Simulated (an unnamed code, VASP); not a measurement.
**HfB2: VASP beside the unnamed code**

```
Hf B
1.0
     3.10310    0.00000    0.00000
    -1.55155    2.68737    0.00000
     0.00000    0.00000    3.42219
Hf B
1 2
Direct
  0.00000 0.00000 0.00000
  0.33333 0.66667 0.50000
  0.66667 0.33333 0.50000
```

Alike in both runs: functional LDA; k mesh 15 × 15 × 12; occupations gaussian, width 0.1 eV; no spin polarisation.

The unnamed code relaxed the structure, and its values are those at the end. VASP's run is a single point on that final structure, the one shown.

```csv
,VASP,unnamed code
version,VASP 6.6.1,unnamed code
potentials or method,"VASP PAW LDA potentials, release 64 (Hf_pv, B)","scalar-relativistic, plane waves, PAW"
plane-wave cutoff (eV),500,420
valence electrons in the cell,16,32
```

The unnamed code gave:

```
gap on the k mesh at the Fermi level (eV) : none
pressure (GPa)                            : 0.0
```

Task: Which values does VASP return?

Result: gap on the k mesh at the Fermi level (eV): none; pressure (GPa): 0.7.

LDA's correlation is that of Perdew and Zunger in VASP and of Perdew and Wang (1992) in the unnamed code. A gap of «none» marks a metal or a gap that the smearing closes. VASP's potentials hold 16 valence electrons a cell and the unnamed code's 32, so a difference there can come from the potentials and not from the codes.

Neither program's run includes spin-orbit coupling.

Run times:

|  | VASP | unnamed code |
| --- | --- | --- |
| wall time | not given | 24 s |
| run on | 1 core | 1 thread |
| processor | Intel Xeon 8259CL | Intel Xeon at 2.7 GHz |
| launch command | `mpirun -np 1 vasp_std > vasp.out` | `dft run input.yaml --threads 1 --pin off --max-ram 3072MiB --backend cpu --events-out ev --progress --plain --runs-dir out` |

Each run was timed once on a host shared with other jobs, which can slow it. The unnamed code's time covers its whole relaxation, of 5 steps. The unnamed code was a development build. These times show the scale of the cost.
